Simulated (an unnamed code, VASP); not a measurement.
**One calculation of NbVS3, two programs**

INCAR

```
SYSTEM = NbVS3
PREC = Accurate
ENCUT = 600
EDIFF = 1E-6
ISMEAR = 0
SIGMA = 0.1
LREAL = .FALSE.
LASPH = .TRUE.
NELM = 150
ALGO = Normal
ISIF = 3
LWAVE = .FALSE.
LCHARG = .FALSE.
ISPIN = 2
MAGMOM = 0 2 0 0 0
LORBIT = 11
LMAXMIX = 4
GGA = PE
IBRION = 2
NSW = 90
EDIFFG = -0.04
```

KPOINTS

```
Automatic mesh
0
G
  4 4 4
  0 0 0
```

The input POSCAR:

```
NbVS3
1.0
    4.5667035300      0.0000000000      0.0000000000
    0.0000000000      4.5667035300      0.0000000000
    0.0000000000      0.0000000000      4.5672980100
Nb V S
1 1 3
Direct
    0.0000000000      0.0000000000      0.4866651000
    0.5000000000      0.5000000000      0.9920643000
    0.5000000000      0.0000000000      0.4863043100
    0.0000000000      0.0000000000      0.9866249600
    0.0000000000      0.5000000000      0.4863043100
```

Input for the unnamed code:

```yaml
crystal:
  lattice:
    - [4.56670353, 0.0, 0.0]
    - [0.0, 4.56670353, 0.0]
    - [0.0, 0.0, 4.56729801]
  atoms:
    - { symbol: Nb, position: [0.0, 0.0, 0.4866651] }
    - { symbol: V, position: [0.5, 0.5, 0.9920643], spin: 2.0 }
    - { symbol: S, position: [0.5, 0.0, 0.48630431] }
    - { symbol: S, position: [0.0, 0.0, 0.98662496] }
    - { symbol: S, position: [0.0, 0.5, 0.48630431] }
basis:
  ecutwfc: 420
kpoints:
  mp_grid: { grid: [4, 4, 4] }
hamiltonian:
  xc: pbe
scf:
  occupations: { method: gaussian, width: 0.1 }
  lower_state_search: "off"
output:
  forces: true
  stress: true
  eigenvalues: true
  populations: true
magnetization:
  spin_polarized: true
relax:
  adjacent_minimum: "off"
  f_tol: 0.04
  max_steps: 70
  cell: { stress_tol: 0.4 }
```

Change from the starting cell: species swapped into the KAgCl3 type (P4mm, No. 99).

Alike in both runs: task relaxation of cell and atoms; functional PBE; k mesh 4 × 4 × 4; occupations gaussian, width 0.1 eV; collinear spin.

|  | VASP | unnamed code |
| --- | --- | --- |
| version | VASP 6.6.1 | unnamed code |
| potentials or method | VASP PAW PBE potentials, release 64 (Nb_sv, V_sv, S), cutoff 600 eV | scalar-relativistic, plane waves, PAW |
| valence electrons in the cell | 44 | 44 |

The unnamed code gave:

| Item | Value |
| --- | --- |
| gap on the k mesh at the Fermi level, each at its own relaxed structure (eV) | none |
| net moment per atom (μB) | 0.51 |
| size of the moment on the site where the two differ most (μB) | 2.21 |
| relaxed volume (Å³/atom) | 22.91 |
| relaxed length of the cell vector where the two differ most in proportion (Å) | 4.784 |

Which values does VASP return?

gap on the k mesh at the Fermi level, each at its own relaxed structure (eV): none; net moment per atom (μB): 0.53; size of the moment on the site where the two differ most (μB): 2.30; relaxed volume (Å³/atom): 25.75; relaxed length of the cell vector where the two differ most in proportion (Å): 5.897.

Site moments also hang on the region over which each program counts them. A gap of «none» marks a metal or a gap that the smearing closes. One of these differences is far larger than is usual between the two programs; its cause wasn't traced.

Noted on VASP's run: the volume moved by over 15 %.

Run times:

|  | unnamed code | VASP |
| --- | --- | --- |
| wall time | 92 s | not given |
| run on | 1 thread | 1 core |
| processor | AMD EPYC 9R45 (Zen 5) | AMD EPYC 9R45 (Zen 5) |
| launch command | `dft run input.yaml --threads 1 --pin off --max-ram 2560MiB --backend cpu --events-out ev --progress --plain --runs-dir out` | `mpirun -np 1 vasp_std > vasp.out` |

Each run was timed once on a shared host, so it is rough. The unnamed code's time covers its whole relaxation, of 15 steps. The unnamed code was a development build.
